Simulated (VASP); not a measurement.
Runs of VASP 6.6.1 on Ti2Ge. The structure is that of space group P6/mmm (No. 191), or close to it. The cells are those of the table. 

```csv
task,cell,k mesh,cutoff (eV),gap on the mesh (eV),pressure (GPa),relaxed volume (Å³/atom)
relaxation of cell and atoms,"relaxed from a = 3.607, b = 3.607, c = 3.895 Å, angles 90.0, 90.0, 120.0°, 3 atoms",6 × 6 × 4,600,none,0.1,15.71
single point,"a = 4.472, b = 4.472, c = 2.735 Å, angles 90.0, 90.0, 120.0°, 3 atoms",6 × 6 × 4,520,none,-0.2,-
single point,"a = 3.607, b = 3.607, c = 3.895 Å, angles 90.0, 90.0, 120.0°, 3 atoms",6 × 6 × 6,520,none,(b),-
single point,"a = 4.493, b = 4.493, c = 2.712 Å, angles 90.0, 90.0, 120.0°, 3 atoms",12 × 12 × 16,520,none,(a),-
single point,"a = 4.486, b = 4.486, c = 2.721 Å, angles 90.0, 90.0, 120.0°, 3 atoms",6 × 6 × 6,520,none,0.0,-
relaxation of cell and atoms,"relaxed from a = 4.486, b = 4.486, c = 2.721 Å, angles 90.0, 90.0, 120.0°, 3 atoms",12 × 12 × 16,600,none,0.0,15.77
```

Alike in all rows: level PBE; potentials or basis VASP PAW PBE potentials, release 64 (Ti_sv, Ge_d); no spin polarisation; smearing gaussian 0.1 eV.

Problem. Fill in the values left out.

Solution. (a) -0.1; (b) 26.1.

Caveats: some runs use coarse meshes; a cell axis changed by over 15 % at a fixed basis, so the end point is rough (at least some runs); atoms lie so close that the PAW spheres overlap strongly, which falsifies energies and pressures (at least some runs); the stress differs along the axes, from -12 to 45 GPa (at least some runs).

A k mesh can miss the band edges, and the runs leave out spin-orbit coupling on Ge.

A gap of «none» marks levels without a gap at the run's occupations.

Wall time of the runs with 3 atoms in the input: PBE single point (4 runs), 15 s to 6.5 min each; PBE cell relaxation (2 runs), 1.8 to 10 min each. They ran on one MPI rank of AMD EPYC 9R45 (Zen 5). Launch command: `mpirun -np 1 vasp_std > vasp.out`. Each time covers all that its run computed. The hosts were shared with other jobs, which can slow a run.
